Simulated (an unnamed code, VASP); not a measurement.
**One calculation of Al2Pt, two programs**

```
CELL_PARAMETERS angstrom
0.00000 2.99527 2.99527
2.99527 0.00000 2.99527
2.99527 2.99527 0.00000
ATOMIC_POSITIONS crystal
Al 0.25000 0.25000 0.25000
Al 0.75000 0.75000 0.75000
Pt 0.00000 0.00000 0.00000
```

Alike in both runs: task single point; functional PBE; k mesh 12 × 12 × 12; occupations gaussian, width 0.1 eV; no spin polarisation.

|  | VASP | unnamed code |
| --- | --- | --- |
| version | VASP 6.6.1 | unnamed code |
| potentials or method | VASP PAW PBE potentials, release 64 (Al, Pt), cutoff 500 eV | scalar-relativistic, plane waves, PAW |
| valence electrons in the cell | 16 | 24 |

The unnamed code gave:

```
gap on the k mesh at the Fermi level (eV) : none
pressure (GPa)                            : -2.7
```

**Question.** What did VASP give for the same quantities?

**Answer.** gap on the k mesh at the Fermi level (eV): none; pressure (GPa): -2.9.

A gap of «none» marks a metal or a gap that the smearing closes. With one functional, cell and mesh, what is left measures potentials, basis and numerics. VASP's potentials hold 16 valence electrons a cell and the unnamed code's 24, so a difference there can come from the potentials and not from the codes.

Spin-orbit coupling is off throughout.
